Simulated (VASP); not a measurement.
Input of a VASP 6.6.1 run:

The input INCAR:

```
SYSTEM = PbS
  ALGO = Normal
  EDIFF = 1E-7
  EDIFFG = -0.02
  ENCUT = 500
  GGA = PE
  GGA_COMPAT = .False.
  IBRION = 2
  ISIF = 3
  ISMEAR = -1
  LASPH = .True.
  LCHARG = .False.
  LREAL = .False.
  LWAVE = .False.
  NELM = 120
  NELMIN = 4
  NSW = 80
  PREC = Accurate
  PSTRESS = 60.0
  SIGMA = 0.01
```

The input KPOINTS:

```
k-points
0
Gamma
  6 6 6
  0 0 0
```

File POSCAR:

```
PbS
1.0
    4.1942040000      0.0000000000      0.0000000000
    2.0971020000      3.6322872127      0.0000000000
    2.0971020000      1.2107624042      3.4245532257
Pb S
1 1
Direct
    0.0000000000      0.0000000000      0.0000000000
    0.5000000000      0.5000000000      0.5000000000
```

Potentials or basis: VASP PAW PBE potentials, release 64 (Pb_d, S).

Launch:

```bash
$ cat potpaw_PBE.64/Pb_d/POTCAR potpaw_PBE.64/S/POTCAR > POTCAR
$ mpirun -np 1 vasp_std > vasp.out
```

Q: What does it give for the space group after relaxing (to 0.1 Å)?

A: Fm-3m (No. 225).

Q: Estimate the relaxed volume.

A: 24.68 Å³/atom.

Q: What does it give for the relaxed cell?

A: a = 4.117 Å, b = 4.117 Å, c = 4.117 Å, α = 60.00°, β = 60.00°, γ = 60.00°.

Final structure:
```xyz
2
Lattice="4.1174 0.0000 0.0000 2.0587 3.5658 0.0000 2.0587 1.1886 3.3618" Properties=species:S:1:pos:R:3 pbc="T T T"
Pb    2.0587    1.1886    3.3618
S     4.1174    2.3772    1.6809
```

Caveat: the cell is relaxed towards a set pressure, so the run minimises the enthalpy, not the energy.

The PBE cell relaxation behind this (2 atoms in its input) took 29 s of wall time on one MPI rank of Intel Xeon 8259CL. The host was shared, so the time is rough.
